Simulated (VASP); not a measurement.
# TiS2 in VASP: single point with LDA

Aim: the single point of TiS2 with LDA.

Everything below comes from runs of VASP 6.6.1. Logs are shortened: lines on timing, memory, paths and dates and some standing lists are left out, and cuts for length are marked.

## (1) The cell of the first run

The cell holds a slab with vacuum, 3 atoms: a = 3.290 Å, b = 3.290 Å, c = 25.460 Å, α = 90.00°, β = 90.00°, γ = 120.00°.

## (2) Single point, LDA

File INCAR:

```
ALGO = Normal ; DIPOL = 0.5 0.5 0.359
EDIFF = 1E-6 ; ENCUT = 400
GGA_COMPAT = F ; IDIPOL = 3
ISIF = 2 ; ISMEAR = 0
LASPH = T ; LCHARG = F
LDIPOL = T ; LREAL = F
LWAVE = F ; NBANDS = 19
NELM = 120 ; NELMDL = -8
PREC = Accurate ; SIGMA = 0.04
```

File KPOINTS:

```
k-points
0
Gamma
  12 12 1
```

File POSCAR:

```
TiS2
1.0
    3.2896258980      0.0000000000      0.0000000000
   -1.6448129490      2.8488995966      0.0000000000
    0.0000000000      0.0000000000     25.4600000000
S Ti
2 1
Direct
    0.3333333333      0.6666666667      0.3031742140
    0.6666666667      0.3333333333      0.4154840644
    0.0000000000      0.0000000000      0.3592646097
```

Potentials or basis: VASP PAW LDA potentials, release 64 (S, Ti_sv).

Run with:

```
> cat potpaw_LDA.64/S/POTCAR potpaw_LDA.64/Ti_sv/POTCAR > POTCAR
> mpirun -np 1 vasp_std > vasp.out
```

OUTCAR:

```text
EDIFF = 1E-6
   ENCUT = 400
   ISIF = 2
   ISMEAR = 0
   LASPH = T
   LREAL = F
   NELM = 120
   NELMDL = -8
   PREC = Accurate

 ion  position               nearest neighbor table
   1  0.333  0.667  0.303-   3 2.38   3 2.38   3 2.38
   2  0.667  0.333  0.415-   3 2.38   3 2.38   3 2.38
   3  0.000  0.000  0.359-   1 2.38   1 2.38   1 2.38   2 2.38   2 2.38   2 2.38

  LATTYP: Found a hexagonal cell.
 ALAT       =     3.2896258980
 C/A-ratio  =     7.7394818710

  Lattice vectors:

 A1 = (   3.2896258980,   0.0000000000,   0.0000000000)
 A2 = (  -1.6448129490,   2.8488995966,   0.0000000000)
 A3 = (   0.0000000000,   0.0000000000,  25.4600000000)

Analysis of symmetry for initial positions (statically):
=====================================================================
 Subroutine PRICEL returns:
 Original cell was already a primitive cell.

 Routine SETGRP: Setting up the symmetry group for a
 hexagonal supercell.

 Subroutine GETGRP returns: Found  6 space group operations
 (whereof  6 operations were pure point group operations)
 out of a pool of 24 trial point group operations.

The static configuration has the point symmetry C_3v.

Analysis of symmetry for dynamics (positions and initial velocities):
=====================================================================
 Subroutine PRICEL returns:
 Original cell was already a primitive cell.

 Routine SETGRP: Setting up the symmetry group for a
 hexagonal supercell.

 Subroutine GETGRP returns: Found  6 space group operations
 (whereof  6 operations were pure point group operations)
 out of a pool of 24 trial point group operations.

The dynamic configuration has the point symmetry C_3v.

 Subroutine INISYM returns: Found  6 space group operations
 (whereof  6 operations are pure point group operations),
 and found     1 'primitive' translations

----------------------------------------------------------------------------------------

                                     Primitive cell

  volume of cell :     238.6064

  direct lattice vectors                    reciprocal lattice vectors
     3.289625898  0.000000000  0.000000000     0.303985934  0.175506361  0.000000000
    -1.644812949  2.848899597  0.000000000     0.000000000  0.351012721  0.000000000
     0.000000000  0.000000000 25.460000000     0.000000000  0.000000000  0.039277298

  length of vectors
     3.289625898  3.289625898 25.460000000     0.351012721  0.351012721  0.039277298

  position of ions in fractional coordinates (direct lattice)
     0.333333333  0.666666667  0.303174214
     0.666666667  0.333333333  0.415484064
     0.000000000  0.000000000  0.359264610

  ion indices of the primitive-cell ions
   primitive index   ion index
                 1           1
                 2           2
                 3           3

----------------------------------------------------------------------------------------

 KPOINTS: k-points

Automatic generation of k-mesh.
 Grid dimensions read from file:
 generate k-points for:   12   12    1

 Generating k-lattice:

  Cartesian coordinates                     Fractional coordinates (reciprocal lattice)
     0.025332161  0.014625530  0.000000000     0.083333333  0.000000000  0.000000000
     0.000000000  0.029251060  0.000000000     0.000000000  0.083333333  0.000000000
     0.000000000  0.000000000  0.039277298     0.000000000  0.000000000  1.000000000

  Length of vectors
     0.029251060  0.029251060  0.039277298

  Shift w.r.t. Gamma in fractional coordinates (k-lattice)
     0.000000000  0.000000000  0.000000000

 Subroutine IBZKPT returns following result:
 ===========================================

 Found     19 irreducible k-points:

 Following reciprocal coordinates:
            Coordinates               Weight
  0.000000  0.000000  0.000000      1.000000
  0.083333  0.000000  0.000000      6.000000
  0.166667  0.000000  0.000000      6.000000
  0.250000  0.000000  0.000000      6.000000
  0.333333  0.000000  0.000000      6.000000
  0.416667  0.000000  0.000000      6.000000
[... 11 lines left out ...]
  0.333333  0.250000  0.000000     12.000000
  0.333333  0.333333  0.000000      2.000000
   k-points           NKPTS =     19   k-points in BZ     NKDIM =     19   number of bands    NBANDS=     19
   number of dos      NEDOS =    301   number of ions     NIONS =      3
   total plane-waves  NPLWV =  96768
   dimension x,y,z NGX =    24 NGY =   24 NGZ =  168
   dimension x,y,z NGXF=    48 NGYF=   48 NGZF=  336
   ions per type =               2   1
   NGX,Y,Z   is equivalent  to a cutoff of  12.13, 12.13, 10.97 a.u.
   NGXF,Y,Z  is equivalent  to a cutoff of  24.26, 24.26, 21.94 a.u.
 SYSTEM =  unknown system
   PREC   = accura    normal or accurate (medium, high low for compatibility)
   ISTART =      0    job   : 0-new  1-cont  2-samecut
   ICHARG =      2    charge: 1-file 2-atom 10-const
   ISPIN  =      1    spin polarized calculation?
   LNONCOLLINEAR =      F non collinear calculations
   LSORBIT =      F    spin-orbit coupling
   LASPH  =      T    aspherical Exc in radial PAW
   ENCUT  =  400.0 eV  29.40 Ry    5.42 a.u.   5.36  5.36 41.52*2*pi/ulx,y,z
   NELM   =    120;   NELMIN=  2; NELMDL= -8     # of ELM steps
   EDIFF  = 0.1E-05   stopping-criterion for ELM
   LREAL  =      F    real-space projection
   EDIFFG = 0.1E-04   stopping-criterion for IOM
   NSW    =      0    number of steps for IOM
   IBRION =     -1    ionic relax: 0-MD 1-quasi-New 2-CG
   NFREE  =      0    steps in history (QN), initial steepest desc. (CG)
   ISIF   =      2    stress and relaxation
   ISYM   =      2    0-nonsym 1-usesym 2-fastsym
   POTIM  = 0.5000    time-step for ionic-motion
   TEBEG  =    0.0;   TEEND  =   0.0 temperature during run
   PSTRESS=    0.0 pullay stress
   NELECT =      24.0000    total number of electrons
   NUPDOWN=      -1.0000    fix difference up-down
   EMIN   =  10.00;   EMAX   =-10.00  energy-range for DOS
   EFERMI =   0.00;   METHOD = LEGACY
   ISMEAR =     0;   SIGMA  =   0.04  broadening in eV -4-tet -1-fermi 0-gaus
   EFERMI_NEDOS =   21; number of points for ismear=-14 and -15
   IALGO  =     38    algorithm
   IMIX   =      4    mixing-type and parameters
     AMIX     =   0.40;   BMIX     =  1.00
     AMIX_MAG =   1.60;   BMIX_MAG =  1.00
  volume/ion in A,a.u.               =      79.54       536.73
  Fermi-wavevector in a.u.,A,eV,Ry     =   0.761350  1.438744  7.886677  0.579654
  Thomas-Fermi vector in A             =   1.860571
   LORBIT       =      0    0 simple, 1 ext, 2 COOP (PROOUT), +10 PAW based schemes
   GGA     = CA    functional components
   LHFCALC =     F    Hartree Fock is set to
   AEXX    =    0.0000 exact exchange contribution
   IVDW    =     0    specifies the selected vdW correction
   LEPSILON=     F    determine dielectric tensor
   LRPA    =     F    only Hartree local field effects (RPA)
 non-spin polarized calculation
 Gauss-broadening in eV      SIGMA  =   0.04
  energy-cutoff  :      400.00
  volume of cell :      238.61
 maximum number of plane-waves:      4415
 NGX is ok and might be reduce to    24
   NGX = 11   NGY = 11   NGZ = 83

 dipolmoment           0.000000      0.000000     -0.000003 electrons x Angstroem

 number of electron      23.9999997 magnetization

 dipolmoment           0.000000      0.000000      0.000471 electrons x Angstroem

 Free energy of the ion-electron system (eV)
  ---------------------------------------------------
  ext. energy  EPLUGINS =         0.00000000
  ---------------------------------------------------
  free energy    TOTEN  =       -21.83128125 eV

  energy without entropy =      -21.83059954  energy(sigma->0) =      -21.83094039

 E-fermi :  -3.2778     XC(G=0):  -2.8335

 val. band max:       -3.2833752551   @ k =   0.5000   0.0000   0.0000
 cond. band min:      -3.2296362771   @ k =   0.4167   0.0000   0.0000
 fundamental gap:      0.0537389780
 Fermi energy:        -3.2778028769

 k-point     1 :       0.0000    0.0000    0.0000
  band No.  band energies     occupation
      1     -59.9028      2.00000
      2     -36.5693      2.00000
      3     -36.4785      2.00000
      4     -36.4785      2.00000
      5     -16.9985      2.00000
      6     -15.7212      2.00000
[... 11 lines left out ...]
     18       2.1312      0.00000
     19       2.3136      0.00000

 k-point     2 :       0.0833    0.0000    0.0000
  band No.  band energies     occupation
      1     -59.9013      2.00000
      2     -36.5665      2.00000
      3     -36.4922      2.00000
      4     -36.4816      2.00000
      5     -16.9047      2.00000
      6     -15.6864      2.00000
[... 11 lines left out ...]
     18       2.2864      0.00000
     19       2.4502      0.00000

 k-point     3 :       0.1667    0.0000    0.0000
  band No.  band energies     occupation
      1     -59.8973      2.00000
      2     -36.5590      2.00000
      3     -36.5293      2.00000
      4     -36.4899      2.00000
      5     -16.6356      2.00000
      6     -15.5885      2.00000
[... 11 lines left out ...]
     18       2.6830      0.00000
     19       2.8393      0.00000

 k-point     4 :       0.2500    0.0000    0.0000
  band No.  band energies     occupation
      1     -59.8919      2.00000
      2     -36.5799      2.00000
      3     -36.5481      2.00000
      4     -36.5012      2.00000
      5     -16.2326      2.00000
      6     -15.4461      2.00000
[... 297 lines left out ...]
     18       4.2906      0.00000
     19       4.5280      0.00000

 k-point    18 :       0.3333    0.2500    0.0000
  band No.  band energies     occupation
      1     -59.8792      2.00000
      2     -36.6420      2.00000
      3     -36.5838      2.00000
      4     -36.5236      2.00000
      5     -15.0849      2.00000
      6     -15.0098      2.00000
[... 11 lines left out ...]
     18       4.4017      0.00000
     19       4.6542      0.00000

 k-point    19 :       0.3333    0.3333    0.0000
  band No.  band energies     occupation
      1     -59.8785      2.00000
      2     -36.6171      2.00000
      3     -36.6169      2.00000
      4     -36.5223      2.00000
      5     -15.0012      2.00000
      6     -14.9911      2.00000
[... 11 lines left out ...]
     18       4.4383      0.00000
     19       5.2074      0.00000

------------------------ aborting loop because EDIFF is reached ----------------------------------------

 vacuum level on the upper side and lower side of the slab       (xc-potential included)        -0.003        -0.012

  FORCE on cell =-STRESS in cart. coord.  units (eV):
  Direction    XX          YY          ZZ          XY          YZ          ZX
  --------------------------------------------------------------------------------------
  -------------------------------------------------------------------------------------
  Total        0.5138013      0.5138013     -0.0950507      0.0000000      0.0000000      0.0000000
  in kB        3.4500369      3.4500369     -0.6382398      0.0000000      0.0000000      0.0000000
  external PRESSURE =       2.0872780 kB  Pullay stress =       0.0000000 kB

 VOLUME and BASIS-vectors are now :
 -----------------------------------------------------------------------------
  energy-cutoff  :      400.00
  volume of cell :      238.61
      direct lattice vectors                 reciprocal lattice vectors
     3.289625898  0.000000000  0.000000000     0.303985934  0.175506361  0.000000000
    -1.644812949  2.848899597  0.000000000     0.000000000  0.351012721  0.000000000
     0.000000000  0.000000000 25.460000000     0.000000000  0.000000000  0.039277298

 POSITION                                       TOTAL-FORCE (eV/Angst)
 -----------------------------------------------------------------------------------
     -0.00000      1.89927      7.71882        -0.000000      0.000000     -0.014374
      1.64481      0.94963     10.57822         0.000000     -0.000000     -0.011581
      0.00000      0.00000      9.14688        -0.000000      0.000000      0.025954
 -----------------------------------------------------------------------------------
    total drift:                               -0.000000     -0.000000      0.000551

  FREE ENERGIE OF THE ION-ELECTRON SYSTEM (eV)
  ---------------------------------------------------
  free  energy   TOTEN  =       -21.8312812473 eV

  energy  without entropy=      -21.8305995421  energy(sigma->0) =      -21.83094039

 vacuum level on the upper side and lower side of the slab         2.664         2.655
```

Run time: 84 s. Hardware: 1 thread of Intel Xeon 8481C, shared host; peak memory 0.26 GiB.

Results:

- Free energy: -21.8313 eV
- Largest force: 0.026 eV/Å
- Band gap on the k mesh: zero (bands 12 and 13 overlap by 0.40 eV)

Forces in eV/Å, atoms in the order of the input:
```
S    0.000  0.000 -0.014
S    0.000  0.000 -0.012
Ti   0.000  0.000  0.026
```

Levels at points of the mesh, in eV from the Fermi level:
```
           k point  band 8  band 9  band 10  band 11  band 12  band 13  band 14  band 15  band 16  band 17
(0.00, 0.00, 0.00)   -2.60   -2.60    -1.57     0.39     0.39     0.60     0.60     1.08     4.06     4.06
(0.50, 0.00, 0.00)   -4.27   -3.00    -2.67    -1.94    -1.12    -0.01     1.86     2.32     4.06     4.56
```

The gap in the log of VASP goes by the Fermi energy; the results here count the filled bands.